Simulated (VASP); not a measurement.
# Ti in VASP: further runs, part 2 of 3

VASP 6.6.1. The steps go on from the part before.

### Step 4. Single point, PBEsol

This run uses another cell than the first one, of 16.68 Å³/atom.

Input file INCAR:

```
SYSTEM = Ti
PREC = Accurate
ENCUT = 500
EDIFF = 1E-6
ISMEAR = 0
SIGMA = 0.1
LREAL = .FALSE.
LASPH = .TRUE.
NELM = 120
ALGO = Normal
ISIF = 2
LWAVE = .FALSE.
LCHARG = .TRUE.
GGA = PS
LELF = .TRUE.
LVHAR = .TRUE.
NBANDS = 12
GGA_COMPAT = .FALSE.
```

Input file KPOINTS:

```
regular mesh
0
G
  24 24 24
  0 0 0
```

Input file POSCAR:

```
Ti
1.0
    0.0000000000      2.0280112967      2.0280112967
    2.0280112967      0.0000000000      2.0280112967
    2.0280112967      2.0280112967      0.0000000000
Ti
1
Direct
    0.5000000000      0.5000000000      0.5000000000
```

Run with:

```console
cat potpaw_PBE.64/Ti_sv/POTCAR > POTCAR
mpirun -np 1 vasp_std > vasp.out
```

It took 41 s on 1 thread of Intel Xeon (Emerald Rapids), shared host; peak memory 0.2 GiB.

It converged, with:

```
Free energy            : -8.2873 eV
Pressure               : -0.3 GPa
Band gap on the k mesh : zero (bands 6 and 7 overlap by 1.29 eV)
```

Levels at points of the mesh, in eV from the Fermi level:
| k point | band 2 | band 3 | band 4 | band 5 | band 6 | band 7 | band 8 | band 9 | band 10 | band 11 |
| --- | --- | --- | --- | --- | --- | --- | --- | --- | --- | --- |
| (0.00, 0.00, 0.00) | -32.32 | -32.32 | -32.32 | -6.19 | 0.90 | 0.90 | 0.90 | 2.62 | 2.62 | 15.49 |
| (0.50, 0.00, 0.00) | -33.09 | -32.41 | -32.41 | -2.69 | 0.75 | 0.77 | 0.77 | 3.77 | 3.77 | 8.61 |
| (0.50, 0.50, 0.00) | -33.03 | -32.59 | -32.59 | -2.73 | -1.83 | 3.03 | 3.75 | 4.07 | 4.07 | 11.03 |

Caveat: the PAW data sets were made with another functional, which shifts forces and pressure a little.

### Step 5. Relaxation of cell and atoms, PBEsol

Input file INCAR:

```
  PREC = Accurate
  ENCUT = 500
  EDIFF = 1E-7
  ISMEAR = 0
  SIGMA = 0.1
  LREAL = F
  LASPH = T
  NELM = 120
  ALGO = Normal
  ISIF = 3
  LWAVE = F
  LCHARG = F
  GGA = PS
  IBRION = 2
  NSW = 90
  EDIFFG = -0.04
  GGA_COMPAT = F
  NELMIN = 4
```

Input file KPOINTS:

```
regular mesh
0
Gamma
  8 8 8
```

Input file POSCAR:

```
Ti
1.0
   -1.4276907929      1.4276907929      2.1720232679
    1.4276907929     -1.4276907929      2.1720232679
    1.4276907929      1.4276907929     -2.1720232679
Ti
1
Direct
    0.0000000000      0.0000000000      0.0000000000
```

Potentials or basis: VASP PAW PBE potentials, release 64 (Ti_sv).

Run with:

```console
cat potpaw_PBE.64/Ti_sv/POTCAR > POTCAR
mpirun -np 1 vasp_std > vasp.out
```

OUTCAR:

```text
PREC = Accurate
   ENCUT = 500
   EDIFF = 1E-7
   ISMEAR = 0
   LREAL = F
   LASPH = T
   NELM = 120
   ISIF = 3
   GGA = PS
   IBRION = 2
   NSW = 90
   EDIFFG = -0.04
   NELMIN = 4

 ion  position               nearest neighbor table
   1  0.000  0.000  0.000-

  LATTYP: Found a body centered tetragonal cell.
 ALAT       =     2.8553815858
 C/A-ratio  =     1.5213541186

  Lattice vectors:

 A1 = (  -1.4276907929,   1.4276907929,   2.1720232679)
 A2 = (   1.4276907929,  -1.4276907929,   2.1720232679)
 A3 = (   1.4276907929,   1.4276907929,  -2.1720232679)

Analysis of symmetry for initial positions (statically):
=====================================================================
 Subroutine PRICEL returns:
 Original cell was already a primitive cell.

 Routine SETGRP: Setting up the symmetry group for a
 body centered tetragonal supercell.

 Subroutine GETGRP returns: Found 16 space group operations
 (whereof 16 operations were pure point group operations)
 out of a pool of 16 trial point group operations.

The static configuration has the point symmetry D_4h.

Analysis of symmetry for dynamics (positions and initial velocities):
=====================================================================
 Subroutine PRICEL returns:
 Original cell was already a primitive cell.

 Routine SETGRP: Setting up the symmetry group for a
 body centered tetragonal supercell.

 Subroutine GETGRP returns: Found 16 space group operations
 (whereof 16 operations were pure point group operations)
 out of a pool of 16 trial point group operations.

The dynamic configuration has the point symmetry D_4h.

 Subroutine INISYM returns: Found 16 space group operations
 (whereof 16 operations are pure point group operations),
 and found     1 'primitive' translations

[... 128 lines left out ...]
 maximum number of plane-waves:       461
 NGX is ok and might be reduce to    24

--------------------------------------- Ionic step        1  -------------------------------------------

 number of electron      11.9999997 magnetization

 Free energy of the ion-electron system (eV)
  ---------------------------------------------------
  ext. energy  EPLUGINS =         0.00000000
  ---------------------------------------------------
  free energy    TOTEN  =        -8.25484676 eV

  energy without entropy =       -8.24462362  energy(sigma->0) =       -8.24973519

------------------------ aborting loop because EDIFF is reached ----------------------------------------

  FORCE on cell =-STRESS in cart. coord.  units (eV):
  Direction    XX          YY          ZZ          XY          YZ          ZX
  --------------------------------------------------------------------------------------
  -------------------------------------------------------------------------------------
  Total       -0.5983437     -0.5983437     -0.8454025      0.0000000     -0.0000000      0.0000000
  in kB      -54.1337987    -54.1337987    -76.4858947      0.0000000     -0.0000000      0.0000000
  external PRESSURE =     -61.5844973 kB  Pullay stress =       0.0000000 kB
[... 197 lines left out ...]
--------------------------------------- Ionic step        7  -------------------------------------------

 number of electron      12.0000001 magnetization

 Free energy of the ion-electron system (eV)
  ---------------------------------------------------
  ext. energy  EPLUGINS =         0.00000000
  ---------------------------------------------------
  free energy    TOTEN  =        -8.28299468 eV

  energy without entropy =       -8.27580635  energy(sigma->0) =       -8.27940052

 E-fermi :   8.5699     XC(G=0): -11.8402

 val. band max:        8.4966956131   @ k =   0.2500   0.2500   0.0000
 cond. band min:       8.6108867842   @ k =   0.2500   0.0000   0.0000
 fundamental gap:      0.1141911710
 Fermi energy:         8.5699308509

 k-point     1 :       0.0000    0.0000    0.0000
  band No.  band energies     occupation
      1     -47.8736      2.00000
      2     -23.7756      2.00000
      3     -23.7743      2.00000
      4     -23.7743      2.00000
      5       2.3521      2.00000
      6       9.4161      0.00000
      7       9.4494      0.00000
      8       9.4494      0.00000
      9      11.1397      0.00000
     10      11.1793      0.00000
[... 287 lines left out ...]
 k-point    24 :       0.3750    0.1250    0.1250
  band No.  band energies     occupation
      1     -47.7013      2.00000
      2     -24.4421      2.00000
      3     -24.0765      2.00000
      4     -23.9386      2.00000
      5       6.9067      2.00000
      6       7.7360      2.00000
      7       8.8280      0.00026
      8      10.1737      0.00000
      9      12.1570      0.00000
     10      14.4139      0.00000

 [... further k-points ...]

------------------------ aborting loop because EDIFF is reached ----------------------------------------

  FORCE on cell =-STRESS in cart. coord.  units (eV):
  Direction    XX          YY          ZZ          XY          YZ          ZX
  --------------------------------------------------------------------------------------
  -------------------------------------------------------------------------------------
  Total       -0.0044634     -0.0044634     -0.0277564      0.0000000      0.0000000      0.0000000
  in kB       -0.4294289     -0.4294289     -2.6704694      0.0000000      0.0000000      0.0000000
  external PRESSURE =      -1.1764424 kB  Pullay stress =       0.0000000 kB
[... 16 lines left out ...]
  FREE ENERGIE OF THE ION-ELECTRON SYSTEM (eV)
  ---------------------------------------------------
  free  energy   TOTEN  =        -8.2829946828 eV

  energy  without entropy=       -8.2758063488  energy(sigma->0) =       -8.27940052

 reached required accuracy - stopping structural energy minimisation
```

OSZICAR:

```text
N       E                     dE             d eps       ncg     rms          rms(c)
DAV:   1     0.760475581281E+02    0.76048E+02   -0.67400E+03  1180   0.140E+03
DAV:   2    -0.548756336153E+01   -0.81535E+02   -0.80367E+02  1224   0.311E+02
DAV:   3    -0.937394215707E+01   -0.38864E+01   -0.38138E+01  1620   0.719E+01
[... 71 lines left out ...]
DAV:   4    -0.828303514527E+01    0.27881E-05   -0.16682E-03  1188   0.571E-01    0.405E-02
DAV:   5    -0.828299592000E+01    0.39225E-04   -0.80319E-05  1886   0.186E-01    0.773E-03
DAV:   6    -0.828299523453E+01    0.68547E-06   -0.47050E-06  1286   0.377E-02    0.281E-03
DAV:   7    -0.828299469514E+01    0.53940E-06   -0.32050E-07  1406   0.957E-03    0.412E-04
DAV:   8    -0.828299468280E+01    0.12340E-07   -0.29691E-08   756   0.176E-03
   7 F= -.82829947E+01 E0= -.82794005E+01  d E =-.615809E-02
```

Run time: 45 s. Hardware: 1 thread of Intel Xeon 8481C, shared host; peak memory 0.15 GiB.

What came out:

```yaml
Free_energy: -8.2830 eV
Relaxed_volume: 16.65 Å³/atom
Relaxed_cell: a = 2.868 Å, b = 2.868 Å, c = 2.868 Å, α = 120.13°, β = 120.13°, γ = 89.77°
Space_group_after_relaxing_to_0.1_Å: Fm-3m (No. 225)
Energy_gained_by_relaxing: 28.1 meV/atom
Ionic_steps: 7
Pressure_after_relaxing: -0.1 GPa
Band_gap_on_the_k_mesh: zero (bands 6 and 7 overlap by 1.27 eV)
```

Stress tensor (GPa, compression positive):
```
-0.04  0.00  0.00
 0.00 -0.04  0.00
 0.00  0.00 -0.27
```

The path:
| step | energy change (eV) | largest force (eV/Å) | pressure (GPa) | volume (Å³) |
| --- | --- | --- | --- | --- |
| 1 | 0.0000 | 0.0000 | -6.16 | 17.71 |
| 2 | -0.0136 | 0.0000 | 4.62 | 16.02 |
| 3 | -0.0220 | 0.0000 | 0.16 | 16.64 |
| 4 | -0.0233 | 0.0000 | 0.10 | 16.65 |
| 5 | -0.0269 | 0.0000 | -0.08 | 16.65 |
| 6 | -0.0253 | 0.0000 | -0.05 | 16.64 |
| 7 | -0.0281 | 0.0000 | -0.12 | 16.65 |

Final structure:
```cif
data_structure
_symmetry_space_group_name_H-M 'P 1'
_symmetry_Int_Tables_number 1
_cell_length_a 2.8683
_cell_length_b 2.8683
_cell_length_c 2.8683
_cell_angle_alpha 120.134
_cell_angle_beta 120.134
_cell_angle_gamma 89.768
_cell_volume 16.65
loop_
_atom_site_label
_atom_site_type_symbol
_atom_site_fract_x
_atom_site_fract_y
_atom_site_fract_z
_atom_site_occupancy
Ti1 Ti 0.00000 0.00000 0.00000 1
```

Levels at points of the mesh, in eV from the Fermi level:
```csv
k point,band 4,band 5,band 6,band 7,band 8,band 9
"(0.00, 0.00, 0.00)",-32.34,-6.22,0.85,0.88,0.88,2.57
"(0.50, 0.00, 0.00)",-32.44,-2.72,0.72,0.73,0.76,3.73
"(0.50, 0.50, 0.00)",-32.62,-2.76,-1.86,3.04,3.72,4.03
"(0.50, 0.50, 0.50)",-32.61,-2.76,-1.85,2.96,3.73,4.04
```

Caveat: the PAW data sets were made with another functional, which shifts forces and pressure a little.

(Part 2 of 3 ends here.)

The gap in the log of VASP goes by the Fermi energy; the results here count the filled bands.